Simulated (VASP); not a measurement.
# Al4N5 in VASP: notebook

The runs below take Al4N5 through single point, with PBE.

Everything below comes from runs of VASP 6.6.1. Logs are shortened: lines on timing, memory, paths and dates and some standing lists are left out, and cuts for length are marked.

### Step 1. The cell of the first run

The cell holds a slab with vacuum, 18 atoms: a = 6.260 Å, b = 5.017 Å, c = 20.162 Å, α = 90.00°, β = 90.00°, γ = 90.00°.

### Step 2. Single point, PBE

INCAR

```
SYSTEM = Al4N5
  PREC = Accurate
  ENCUT = 520
  EDIFF = 1E-6
  ISMEAR = 0
  SIGMA = 0.05
  LREAL = Auto
  LASPH = .True.
  NELM = 100
  ALGO = Normal
  ISIF = 2
  LWAVE = .False.
  LCHARG = .True.
  LDIPOL = .True.
  IDIPOL = 3
  DIPOL = 0.5 0.5 0.311
  GGA = PE
  LELF = .True.
  LVHAR = .True.
  LVACPOTAV = .True.
  NBANDS = 52
```

KPOINTS

```
Automatic mesh
0
Gamma
  5 6 1
  0 0 0
```

POSCAR

```
Al4N5
1.0
    6.2595366887      0.0000000000      0.0000000000
    0.0000000000      5.0173032419      0.0000000000
    0.0000000000      0.0000000000     20.1620320362
Al N
8 10
Direct
    0.0000000000      0.9982714950      0.1983927013
    0.5000000000      0.9982714950      0.1983927013
    0.2500000000      0.4982714950      0.2432039732
    0.7500000000      0.4982714950      0.2432039732
    0.2500000000      0.9915197249      0.3381855719
    0.7500000000      0.9915197249      0.3381855719
    0.0000000000      0.4624332456      0.3657061888
    0.5000000000      0.4624332456      0.3657061888
    0.0000000000      0.6167285050      0.1983927013
    0.5000000000      0.6167285050      0.1983927013
    0.2500000000      0.1167285050      0.2432039732
    0.7500000000      0.1167285050      0.2432039732
    0.2500000000      0.6143669383      0.3369672669
    0.7500000000      0.6143669383      0.3369672669
    0.0000000000      0.1112303967      0.3750629908
    0.5000000000      0.1112303967      0.3750629908
    0.0000000000      0.6112303967      0.4730572961
    0.0000000000      0.6112303967      0.5277988652
```

Potentials or basis: VASP PAW PBE potentials, release 64 (Al, N).

Launch:

```
$ cat potpaw_PBE.64/Al/POTCAR potpaw_PBE.64/N/POTCAR > POTCAR
$ mpirun -np 1 vasp_std > vasp.out
```

OUTCAR:

```text
SYSTEM = Al4N5
   PREC = Accurate
   ENCUT = 520
   EDIFF = 1E-6
   ISMEAR = 0
   LREAL = Auto
   LASPH = .True.
   NELM = 100
   ISIF = 2
   GGA = PE

 ion  position               nearest neighbor table
   1  0.000  0.998  0.198-  11 1.90  12 1.90   9 1.91   4 3.09   3 3.09   3 3.09   4 3.09   2 3.13
                             2 3.13   5 3.22   6 3.22
   2  0.500  0.998  0.198-  11 1.90  12 1.90  10 1.91   4 3.09   3 3.09   3 3.09   4 3.09   1 3.13
                             1 3.13   5 3.22   6 3.22
   3  0.250  0.498  0.243-   9 1.90  10 1.90  11 1.91  13 1.98   7 2.93   8 2.93   1 3.09   2 3.09
                             1 3.09   2 3.09   5 3.13   4 3.13   4 3.13   5 3.18
   4  0.750  0.498  0.243-   9 1.90  10 1.90  12 1.91  14 1.98   7 2.93   8 2.93   1 3.09   2 3.09
                             1 3.09   2 3.09   6 3.13   3 3.13   3 3.13   6 3.18
   5  0.250  0.992  0.338-  15 1.83  16 1.83  13 1.89  11 2.02   7 2.89   8 2.89   3 3.13   6 3.13
                             6 3.13   8 3.13   7 3.13   3 3.18   2 3.22   1 3.22
   6  0.750  0.992  0.338-  15 1.83  16 1.83  14 1.89  12 2.02   7 2.89   8 2.89   4 3.13   5 3.13
                             5 3.13   8 3.13   7 3.13   4 3.18   2 3.22   1 3.22
   7  0.000  0.462  0.366-  15 1.77  14 1.83  13 1.83  17 2.29   5 2.89   6 2.89   3 2.93   4 2.93
                             8 3.13   8 3.13   5 3.13   6 3.13
   8  0.500  0.462  0.366-  16 1.77  14 1.83  13 1.83   6 2.89   5 2.89   4 2.93   3 2.93   7 3.13
                             7 3.13   6 3.13   5 3.13
   9  0.000  0.617  0.198-   3 1.90   4 1.90   1 1.91
  10  0.500  0.617  0.198-   3 1.90   4 1.90   2 1.91
  11  0.250  0.117  0.243-   1 1.90   2 1.90   3 1.91   5 2.02
  12  0.750  0.117  0.243-   1 1.90   2 1.90   4 1.91   6 2.02
  13  0.250  0.614  0.337-   7 1.83   8 1.83   5 1.89   3 1.98
  14  0.750  0.614  0.337-   7 1.83   8 1.83   6 1.89   4 1.98
  15  0.000  0.111  0.375-   7 1.77   6 1.83   5 1.83
  16  0.500  0.111  0.375-   8 1.77   6 1.83   5 1.83
  17  0.000  0.611  0.473-  18 1.10   7 2.29
  18  0.000  0.611  0.528-  17 1.10

  LATTYP: Found a simple orthorhombic cell.
 ALAT       =     5.0173032419
 B/A-ratio  =     1.2475898679
 C/A-ratio  =     4.0184997924

  Lattice vectors:

 A1 = (   0.0000000000,  -5.0173032419,   0.0000000000)
 A2 = (   6.2595366887,   0.0000000000,   0.0000000000)
 A3 = (   0.0000000000,   0.0000000000,  20.1620320362)

Analysis of symmetry for initial positions (statically):
=====================================================================
 Subroutine PRICEL returns:
 Original cell was already a primitive cell.

 Routine SETGRP: Setting up the symmetry group for a
 simple orthorhombic supercell.
[... 151 lines left out ...]
   EMIN   =  10.00;   EMAX   =-10.00  energy-range for DOS
   EFERMI =   0.00;   METHOD = LEGACY
   ISMEAR =     0;   SIGMA  =   0.05  broadening in eV -4-tet -1-fermi 0-gaus
   EFERMI_NEDOS =   21; number of points for ismear=-14 and -15
   IALGO  =     38    algorithm
   IMIX   =      4    mixing-type and parameters
     AMIX     =   0.40;   BMIX     =  1.00
     AMIX_MAG =   1.60;   BMIX_MAG =  1.00
  volume/ion in A,a.u.               =      35.18       237.39
  Fermi-wavevector in a.u.,A,eV,Ry     =   0.800393  1.512523  8.716280  0.640628
  Thomas-Fermi vector in A             =   1.907680
   LORBIT       =      0    0 simple, 1 ext, 2 COOP (PROOUT), +10 PAW based schemes
   GGA     = PE    functional components
   LHFCALC =     F    Hartree Fock is set to
   AEXX    =    0.0000 exact exchange contribution
   IVDW    =     0    specifies the selected vdW correction
   LEPSILON=     F    determine dielectric tensor
   LRPA    =     F    only Hartree local field effects (RPA)
 non-spin polarized calculation
 Gauss-broadening in eV      SIGMA  =   0.05
  energy-cutoff  :      520.00
  volume of cell :      633.21
 maximum number of plane-waves:     17102
 NGX is ok and might be reduce to    48

 dipolmoment           0.000000      0.000000      0.019829 electrons x Angstroem

 number of electron      73.9999993 magnetization

 dipolmoment           0.000000      0.000000     -0.058208 electrons x Angstroem

 Free energy of the ion-electron system (eV)
  ---------------------------------------------------
  ext. energy  EPLUGINS =         0.00000000
  ---------------------------------------------------
  free energy    TOTEN  =      -126.87067626 eV

  energy without entropy =     -126.87067626  energy(sigma->0) =     -126.87067626

 E-fermi :  -1.2495     XC(G=0):  -4.1415

 val. band max:       -1.4979340129   @ k =   0.0000   0.5000   0.0000
 cond. band min:      -0.0176024256   @ k =   0.0000   0.0000   0.0000
 fundamental gap:      1.4803315873
 Fermi energy:        -1.2495306746

 k-point     1 :       0.0000    0.0000    0.0000
  band No.  band energies     occupation
      1     -25.8611      2.00000
      2     -16.7358      2.00000
      3     -15.5838      2.00000
      4     -15.5629      2.00000
      5     -14.7363      2.00000
      6     -14.4091      2.00000
[... 613 lines left out ...]
     48       4.6754      0.00000
     49       4.8473      0.00000
 [bands above 49 left out]

------------------------ aborting loop because EDIFF is reached ----------------------------------------

  FORCE on cell =-STRESS in cart. coord.  units (eV):
  Direction    XX          YY          ZZ          XY          YZ          ZX
  --------------------------------------------------------------------------------------
  -------------------------------------------------------------------------------------
  Total        4.1191004     -4.1813454     -3.7798167      0.0000000      1.5670050      0.0000000
  in kB       10.4223612    -10.5798567     -9.5638881      0.0000000      3.9649171      0.0000000
  external PRESSURE =      -3.2404612 kB  Pullay stress =       0.0000000 kB

 VOLUME and BASIS-vectors are now :
 -----------------------------------------------------------------------------
  energy-cutoff  :      520.00
  volume of cell :      633.21
      direct lattice vectors                 reciprocal lattice vectors
     6.259536689  0.000000000  0.000000000     0.159756233  0.000000000  0.000000000
     0.000000000  5.017303242  0.000000000     0.000000000  0.199310257  0.000000000
     0.000000000  0.000000000 20.162032036     0.000000000  0.000000000  0.049598175

 POSITION                                       TOTAL-FORCE (eV/Angst)
 -----------------------------------------------------------------------------------
      0.00000      5.00863      4.00000         0.000000     -1.634726      2.306045
      3.12977      5.00863      4.00000         0.000000     -1.641343      2.269697
      1.56488      2.49998      4.90349         0.035991      0.831548     -1.918673
      4.69465      2.49998      4.90349        -0.035991      0.831548     -1.918673
      1.56488      4.97476      6.81851        -0.061709     -0.076837     -0.114183
      4.69465      4.97476      6.81851         0.061709     -0.076837     -0.114183
[... 10 lines left out ...]
      0.00000      3.06673      9.53780         0.000000     -0.246921     -1.716252
      0.00000      3.06673     10.64150         0.000000      0.133078      1.705026
 -----------------------------------------------------------------------------------
    total drift:                               -0.000000     -0.007222      0.010994

  FREE ENERGIE OF THE ION-ELECTRON SYSTEM (eV)
  ---------------------------------------------------
  free  energy   TOTEN  =      -126.8706762564 eV

  energy  without entropy=     -126.8706762564  energy(sigma->0) =     -126.87067626

 vacuum level on the upper side and lower side of the slab         3.117         3.453
```

OSZICAR:

```text
N       E                     dE             d eps       ncg     rms          rms(c)
DAV:   1     0.599585898256E+03    0.59959E+03   -0.28076E+04  1248   0.110E+03
DAV:   2    -0.246104877068E+02   -0.62420E+03   -0.59996E+03  1784   0.258E+02
DAV:   3    -0.148536748980E+03   -0.12393E+03   -0.12272E+03  1560   0.117E+02
[... 19 lines left out ...]
DAV:  23    -0.126870647200E+03   -0.61208E-04   -0.29420E-06  1212   0.502E-03    0.817E-04
DAV:  24    -0.126870664023E+03   -0.16823E-04   -0.58429E-07  1124   0.223E-03    0.584E-04
DAV:  25    -0.126870671313E+03   -0.72903E-05   -0.26870E-07  1012   0.181E-03    0.416E-04
DAV:  26    -0.126870675383E+03   -0.40695E-05   -0.20552E-07  1008   0.124E-03    0.431E-04
DAV:  27    -0.126870676256E+03   -0.87339E-06   -0.43300E-08  1100   0.806E-04
   1 F= -.12687068E+03 E0= -.12687068E+03  d E =-.191166E-13
```

Wall time 8.5 min (1 thread of Intel Xeon 6975P-C (Granite Rapids), shared host); peak memory 0.69 GiB.

Results:

| Item | Value |
| --- | --- |
| Free energy | -126.8707 eV |
| Largest force | 2.827 eV/Å |
| Band gap on the k mesh | 1.48 eV (least direct gap 1.50 eV) |

Forces on the atoms (eV/Å):
```
Al   0.000 -1.635  2.306
Al   0.000 -1.641  2.270
Al   0.036  0.832 -1.919
Al  -0.036  0.832 -1.919
Al  -0.062 -0.077 -0.114
Al   0.062 -0.077 -0.114
Al   0.000  0.384  0.522
Al   0.000  0.112 -0.224
N    0.000  0.717  0.772
N    0.000  0.716  0.755
N   -0.007  0.119 -1.083
N    0.007  0.119 -1.083
N    0.090 -0.068 -0.115
N   -0.090 -0.068 -0.115
N    0.000 -0.138 -0.055
N    0.000 -0.013  0.126
N    0.000 -0.247 -1.716
N    0.000  0.133  1.705
```

Levels at points of the mesh, in eV from the valence-band top:
```
           k point  band 34  band 35  band 36  band 37  band 38  band 39  band 40  band 41
(0.00, 0.00, 0.00)    -0.67    -0.25    -0.08    -0.02     1.48     1.82     1.91     2.94
(0.00, 0.50, 0.00)    -0.49    -0.44    -0.25     0.00     1.81     1.82     1.96     3.02
```

Caveat: the standard files for N, O and F lose accuracy on very short bonds.

### Step 3. Single point, PBE

INCAR

```
SYSTEM = Al4N5
PREC = Accurate
ENCUT = 520
EDIFF = 1E-7
ISMEAR = 0
SIGMA = 0.05
LREAL = Auto
LASPH = .TRUE.
NELM = 100
ALGO = Normal
ISIF = 2
LWAVE = .FALSE.
LCHARG = .TRUE.
LDIPOL = .TRUE.
IDIPOL = 3
DIPOL = 0.5 0.5 0.325
GGA = PE
LELF = .TRUE.
LVHAR = .TRUE.
LVACPOTAV = .TRUE.
NBANDS = 52
```

KPOINTS

```
regular mesh
0
G
  5 6 1
  0 0 0
```

POSCAR, as its differences from that of step 2:

```diff
@@ -24,3 +24,3 @@
     0.5000000000      0.1112303967      0.3750629908
-    0.0000000000      0.6112303967      0.4730572961
-    0.0000000000      0.6112303967      0.5277988652
+    0.2500000000      0.1112303967      0.6024155739
+    0.2500000000      0.1112303967      0.6570834542
```

Potentials or basis: VASP PAW PBE potentials, release 64 (Al, N).

Launch:

```
$ cat potpaw_PBE.64/Al/POTCAR potpaw_PBE.64/N/POTCAR > POTCAR
$ mpirun -np 1 vasp_std > vasp.out
```

OUTCAR:

```text
SYSTEM = Al4N5
   PREC = Accurate
   ENCUT = 520
   EDIFF = 1E-7
   ISMEAR = 0
   LREAL = Auto
   LASPH = .TRUE.
   NELM = 100
   ISIF = 2
   GGA = PE

 ion  position               nearest neighbor table
   1  0.000  0.998  0.198-  11 1.90  12 1.90   9 1.91   4 3.09   3 3.09   3 3.09   4 3.09   2 3.13
                             2 3.13   5 3.22   6 3.22
   2  0.500  0.998  0.198-  11 1.90  12 1.90  10 1.91   4 3.09   3 3.09   3 3.09   4 3.09   1 3.13
                             1 3.13   5 3.22   6 3.22
   3  0.250  0.498  0.243-   9 1.90  10 1.90  11 1.91  13 1.98   7 2.93   8 2.93   1 3.09   2 3.09
                             1 3.09   2 3.09   5 3.13   4 3.13   4 3.13   5 3.18
   4  0.750  0.498  0.243-   9 1.90  10 1.90  12 1.91  14 1.98   7 2.93   8 2.93   1 3.09   2 3.09
                             1 3.09   2 3.09   6 3.13   3 3.13   3 3.13   6 3.18
   5  0.250  0.992  0.338-  15 1.83  16 1.83  13 1.89  11 2.02   7 2.89   8 2.89   3 3.13   6 3.13
                             6 3.13   8 3.13   7 3.13   3 3.18   2 3.22   1 3.22
   6  0.750  0.992  0.338-  15 1.83  16 1.83  14 1.89  12 2.02   7 2.89   8 2.89   4 3.13   5 3.13
                             5 3.13   8 3.13   7 3.13   4 3.18   2 3.22   1 3.22
   7  0.000  0.462  0.366-  15 1.77  14 1.83  13 1.83   6 2.89   5 2.89   4 2.93   3 2.93   8 3.13
                             8 3.13   6 3.13   5 3.13
   8  0.500  0.462  0.366-  16 1.77  14 1.83  13 1.83   6 2.89   5 2.89   4 2.93   3 2.93   7 3.13
                             7 3.13   6 3.13   5 3.13
   9  0.000  0.617  0.198-   3 1.90   4 1.90   1 1.91
  10  0.500  0.617  0.198-   3 1.90   4 1.90   2 1.91
  11  0.250  0.117  0.243-   1 1.90   2 1.90   3 1.91   5 2.02
  12  0.750  0.117  0.243-   1 1.90   2 1.90   4 1.91   6 2.02
  13  0.250  0.614  0.337-   7 1.83   8 1.83   5 1.89   3 1.98
  14  0.750  0.614  0.337-   7 1.83   8 1.83   6 1.89   4 1.98
  15  0.000  0.111  0.375-   7 1.77   6 1.83   5 1.83
  16  0.500  0.111  0.375-   8 1.77   6 1.83   5 1.83
  17  0.250  0.111  0.602-  18 1.10
  18  0.250  0.111  0.657-  17 1.10

  LATTYP: Found a simple orthorhombic cell.
 ALAT       =     5.0173032419
 B/A-ratio  =     1.2475898679
 C/A-ratio  =     4.0184997924

  Lattice vectors:

 A1 = (   0.0000000000,  -5.0173032419,   0.0000000000)
[... 184 lines left out ...]
  volume of cell :      633.21
 maximum number of plane-waves:     17102
 NGX is ok and might be reduce to    48

 dipolmoment           0.000000      0.000000     -0.013682 electrons x Angstroem

 number of electron      73.9999993 magnetization

 dipolmoment           0.000000      0.000000      0.051842 electrons x Angstroem

 Free energy of the ion-electron system (eV)
  ---------------------------------------------------
  ext. energy  EPLUGINS =         0.00000000
  ---------------------------------------------------
  free energy    TOTEN  =      -126.67513837 eV

  energy without entropy =     -126.67513837  energy(sigma->0) =     -126.67513837

 E-fermi :  -1.4046     XC(G=0):  -4.3767

 val. band max:       -1.6984519031   @ k =   0.0000   0.5000   0.0000
 cond. band min:      -0.3225699566   @ k =   0.0000   0.0000   0.0000
 fundamental gap:      1.3758819465
 Fermi energy:        -1.4046080079

 k-point     1 :       0.0000    0.0000    0.0000
  band No.  band energies     occupation
      1     -24.9531      2.00000
      2     -16.9392      2.00000
      3     -15.7916      2.00000
      4     -15.7868      2.00000
      5     -14.9438      2.00000
      6     -14.5626      2.00000
[... 613 lines left out ...]
     48       4.4821      0.00000
     49       4.5730      0.00000
 [bands above 49 left out]

------------------------ aborting loop because EDIFF is reached ----------------------------------------

  FORCE on cell =-STRESS in cart. coord.  units (eV):
  Direction    XX          YY          ZZ          XY          YZ          ZX
  --------------------------------------------------------------------------------------
  -------------------------------------------------------------------------------------
  Total        3.8854312     -4.4831038     -3.8864279      0.0000000      1.7071174      0.0000000
  in kB        9.8311194    -11.3433815     -9.8336411      0.0000000      4.3194368      0.0000000
  external PRESSURE =      -3.7819678 kB  Pullay stress =       0.0000000 kB

 VOLUME and BASIS-vectors are now :
 -----------------------------------------------------------------------------
  energy-cutoff  :      520.00
  volume of cell :      633.21
      direct lattice vectors                 reciprocal lattice vectors
     6.259536689  0.000000000  0.000000000     0.159756233  0.000000000  0.000000000
     0.000000000  5.017303242  0.000000000     0.000000000  0.199310257  0.000000000
     0.000000000  0.000000000 20.162032036     0.000000000  0.000000000  0.049598175

 POSITION                                       TOTAL-FORCE (eV/Angst)
 -----------------------------------------------------------------------------------
      0.00000      5.00863      4.00000        -0.000121     -1.628927      2.305579
      3.12977      5.00863      4.00000         0.000121     -1.628927      2.305579
      1.56488      2.49998      4.90349         0.000000      0.795613     -1.939597
      4.69465      2.49998      4.90349         0.000000      0.794994     -1.940874
      1.56488      4.97476      6.81851         0.000000     -0.006506      0.015718
      4.69465      4.97476      6.81851         0.000000     -0.004957      0.009395
[... 10 lines left out ...]
      1.56488      0.55808     12.14592         0.000000      0.005504     -1.748057
      1.56488      0.55808     13.24814         0.000000     -0.001677      1.748485
 -----------------------------------------------------------------------------------
    total drift:                               -0.000000     -0.006387      0.011406

  FREE ENERGIE OF THE ION-ELECTRON SYSTEM (eV)
  ---------------------------------------------------
  free  energy   TOTEN  =      -126.6751383697 eV

  energy  without entropy=     -126.6751383697  energy(sigma->0) =     -126.67513837

 vacuum level on the upper side and lower side of the slab         3.529         3.230
```

OSZICAR:

```text
N       E                     dE             d eps       ncg     rms          rms(c)
DAV:   1     0.585948396124E+03    0.58595E+03   -0.27991E+04  1248   0.110E+03
DAV:   2    -0.266859319548E+02   -0.61263E+03   -0.58859E+03  1788   0.256E+02
DAV:   3    -0.148478332518E+03   -0.12179E+03   -0.12063E+03  1584   0.116E+02
[... 20 lines left out ...]
DAV:  24    -0.126675134755E+03   -0.38220E-05   -0.39969E-07  1372   0.258E-03    0.753E-04
DAV:  25    -0.126675137571E+03   -0.28162E-05   -0.29002E-07  1184   0.201E-03    0.422E-04
DAV:  26    -0.126675138053E+03   -0.48140E-06   -0.10550E-07  1224   0.976E-04    0.292E-04
DAV:  27    -0.126675138306E+03   -0.25353E-06   -0.17440E-08  1112   0.532E-04    0.987E-05
DAV:  28    -0.126675138370E+03   -0.63542E-07   -0.91108E-09  1088   0.300E-04
   1 F= -.12667514E+03 E0= -.12667514E+03  d E =-.949674E-18
```

It took 9.3 min on 1 thread of Intel Xeon 6975P-C (Granite Rapids), shared host; peak memory 0.7 GiB.

What came out:

| Property | Result |
| --- | --- |
| Free energy | -126.6751 eV |
| Largest force | 2.823 eV/Å |
| Band gap on the k mesh | 1.38 eV (least direct gap 1.40 eV) |

Forces in eV/Å, atoms in the order of the input:
```
Al   0.000 -1.629  2.306
Al   0.000 -1.629  2.306
Al   0.000  0.796 -1.940
Al   0.000  0.795 -1.941
Al   0.000 -0.007  0.016
Al   0.000 -0.005  0.009
Al   0.004  0.023 -0.010
Al  -0.004  0.023 -0.010
N    0.000  0.716  0.774
N    0.000  0.716  0.774
N    0.000  0.115 -1.127
N    0.000  0.115 -1.128
N    0.000 -0.014  0.010
N    0.000 -0.013  0.013
N   -0.005 -0.003 -0.026
N    0.005 -0.003 -0.026
N    0.000  0.006 -1.748
N    0.000 -0.002  1.748
```

Levels at points of the mesh, in eV from the valence-band top:
| k point | band 33 | band 34 | band 35 | band 36 | band 37 | band 38 | band 39 | band 40 | band 41 | band 42 |
| --- | --- | --- | --- | --- | --- | --- | --- | --- | --- | --- |
| (0.00, 0.00, 0.00) | -0.72 | -0.69 | -0.24 | -0.08 | -0.03 | 1.38 | 2.97 | 2.99 | 3.11 | 3.18 |
| (0.00, 0.50, 0.00) | -0.72 | -0.46 | -0.41 | -0.26 | 0.00 | 1.90 | 2.93 | 3.01 | 3.14 | 3.26 |

Caveat: the standard files for N, O and F lose accuracy on very short bonds.

(Continued in part 2 of 2.)
